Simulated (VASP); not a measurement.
# Mg3ZnC (Pm-3m) in VASP: notebook, part 2 of 2

VASP 6.6.1.

### Step 4. Single point, PBEsol

This run uses another cell than the first one, of 18.14 Å³/atom.

The input, INCAR:

```
PREC     = Accurate       # precision mode
ENCUT    = 600            # plane-wave cutoff, eV
EDIFF    = 1E-6           # SCF threshold, eV
ISMEAR   = 1              # smearing method
SIGMA    = 0.1            # smearing width, eV
LREAL    = False          # projectors in reciprocal space
LASPH    = True           # aspherical terms in the spheres
NELM     = 120            # most SCF steps
ALGO     = Normal         # electronic algorithm
ISIF     = 2              # what is computed and relaxed
LWAVE    = False          # write WAVECAR
LCHARG   = False          # write CHGCAR
GGA      = PS             # functional
NBANDS   = 19             # bands
GGA_COMPAT= False
```

The input, KPOINTS:

```
regular mesh
0
Gamma
  5 5 5
```

The input, POSCAR:

```
Mg3ZnC
1.0
    4.4933633551      0.0000000000      0.0000000000
    0.0000000000      4.4933633551      0.0000000000
    0.0000000000      0.0000000000      4.4933633551
Mg Zn C
3 1 1
Direct
    0.0000000000      0.5000000000      0.5000000000
    0.5000000000      0.5000000000      0.0000000000
    0.5000000000      0.0000000000      0.5000000000
    0.0000000000      0.0000000000      0.0000000000
    0.5000000000      0.5000000000      0.5000000000
```

Potentials or basis: VASP PAW PBE potentials, release 64 (Mg, Zn, C).

Launch:

```
$ cat potpaw_PBE.64/Mg/POTCAR potpaw_PBE.64/Zn/POTCAR potpaw_PBE.64/C/POTCAR > POTCAR
$ mpirun -np 1 vasp_std > vasp.out
```

OUTCAR:

```text
PREC = Accurate
   ENCUT = 600
   EDIFF = 1E-6
   ISMEAR = 1
   LREAL = False
   LASPH = True
   NELM = 120
   ISIF = 2
   GGA = PS

 ion  position               nearest neighbor table
   1  0.000  0.500  0.500-   5 2.25   5 2.25   4 3.18   2 3.18   2 3.18   4 3.18   3 3.18   4 3.18
                             4 3.18   2 3.18   3 3.18   3 3.18   2 3.18   3 3.18
   2  0.500  0.500  0.000-   5 2.25   5 2.25   4 3.18   1 3.18   1 3.18   3 3.18   3 3.18   3 3.18
                             4 3.18   3 3.18   1 3.18   4 3.18   1 3.18   4 3.18
   3  0.500  0.000  0.500-   5 2.25   5 2.25   4 3.18   1 3.18   2 3.18   4 3.18   1 3.18   2 3.18
                             2 3.18   2 3.18   1 3.18   4 3.18   4 3.18   1 3.18
   4  0.000  0.000  0.000-   1 3.18   2 3.18   3 3.18   1 3.18   3 3.18   1 3.18   2 3.18   1 3.18
                             2 3.18   3 3.18   3 3.18   2 3.18
   5  0.500  0.500  0.500-   1 2.25   2 2.25   3 2.25   2 2.25   3 2.25   1 2.25

  LATTYP: Found a simple cubic cell.
 ALAT       =     4.4933633551

  Lattice vectors:

 A1 = (   4.4933633551,   0.0000000000,   0.0000000000)
 A2 = (   0.0000000000,   4.4933633551,   0.0000000000)
 A3 = (   0.0000000000,   0.0000000000,   4.4933633551)

Analysis of symmetry for initial positions (statically):
[... 173 lines left out ...]
  band No.  band energies     occupation
      1      -7.8121      2.00000
      2      -4.4422      2.00000
      3      -4.4422      2.00000
      4      -4.3974      2.00000
      5      -4.3974      2.00000
      6      -4.3974      2.00000
[... 197 lines left out ...]
      6      -4.3722      2.00000
[... 11 lines left out ...]
     18      12.2301      0.00000
     19      12.2301      0.00000

------------------------ aborting loop because EDIFF is reached ----------------------------------------

  FORCE on cell =-STRESS in cart. coord.  units (eV):
  Direction    XX          YY          ZZ          XY          YZ          ZX
  --------------------------------------------------------------------------------------
  -------------------------------------------------------------------------------------
  Total       -2.9474073     -2.9474073     -2.9474073      0.0000000      0.0000000      0.0000000
  in kB      -52.0518440    -52.0518440    -52.0518440      0.0000000      0.0000000      0.0000000
  external PRESSURE =     -52.0518440 kB  Pullay stress =       0.0000000 kB

 VOLUME and BASIS-vectors are now :
 -----------------------------------------------------------------------------
  energy-cutoff  :      600.00
  volume of cell :       90.72
      direct lattice vectors                 reciprocal lattice vectors
     4.493363355  0.000000000  0.000000000     0.222550442  0.000000000  0.000000000
     0.000000000  4.493363355  0.000000000     0.000000000  0.222550442  0.000000000
     0.000000000  0.000000000  4.493363355     0.000000000  0.000000000  0.222550442

 POSITION                                       TOTAL-FORCE (eV/Angst)
 -----------------------------------------------------------------------------------
      0.00000      2.24668      2.24668         0.000000      0.000000      0.000000
      2.24668      2.24668      0.00000         0.000000      0.000000      0.000000
      2.24668      0.00000      2.24668         0.000000      0.000000      0.000000
      0.00000      0.00000      0.00000         0.000000      0.000000      0.000000
      2.24668      2.24668      2.24668         0.000000      0.000000      0.000000
 -----------------------------------------------------------------------------------
    total drift:                                0.000000      0.000000      0.000000

  FREE ENERGIE OF THE ION-ELECTRON SYSTEM (eV)
  ---------------------------------------------------
  free  energy   TOTEN  =       -15.2769014068 eV

  energy  without entropy=      -15.2774165618  energy(sigma->0) =      -15.27707313
```

stdout:

```text
POSCAR found type information on POSCAR MgZnC
 POSCAR found :  3 types and       5 ions
 scaLAPACK will be used
 -----------------------------------------------------------------------------
|                                                                             |
|                                                                             |
|     You enforced a specific xc type in the INCAR file but a different       |
|     I HOPE YOU KNOW WHAT YOU ARE DOING!                                     |
|                                                                             |
 -----------------------------------------------------------------------------

 LDA part: xc-table for (Slater+PW92), standard interpolation
 POSCAR, INCAR and KPOINTS ok, starting setup
 FFT: planning ... GRIDC
 FFT: planning ... GRID_SOFT
 FFT: planning ... GRID
 WAVECAR not read
 entering main loop
```

Wall time 23 s (1 thread of Intel Xeon 8481C, shared host); peak memory 0.21 GiB.

What came out:

- Free energy: -15.2769 eV
- Pressure: -5.2 GPa
- Band gap on the k mesh: zero (bands 11 and 12 overlap by 2.77 eV)

Caveat: the cell stands under tension; the PAW data sets were made with another functional, which shifts forces and pressure a little.

### Step 5. Summary

```tsv
cell	gap on the mesh (eV)	pressure (GPa)
a = 4.465 Å, 5 atoms	none	-4.3
a = 4.317 Å, 5 atoms	none	2.0
a = 4.493 Å, 5 atoms	none	-5.2
```

Alike in all rows: task single point; level PBEsol; potentials or basis VASP PAW PBE potentials, release 64 (Mg, Zn, C); no spin polarisation; k mesh 5 × 5 × 5; cutoff (eV) 600; smearing methfessel-paxton 0.1 eV.

Caveats: the PAW data sets were made with another functional, which shifts forces and pressure a little; the cell stands under tension (at least some runs).

Absolute energies hang on the potentials; compare differences alone.
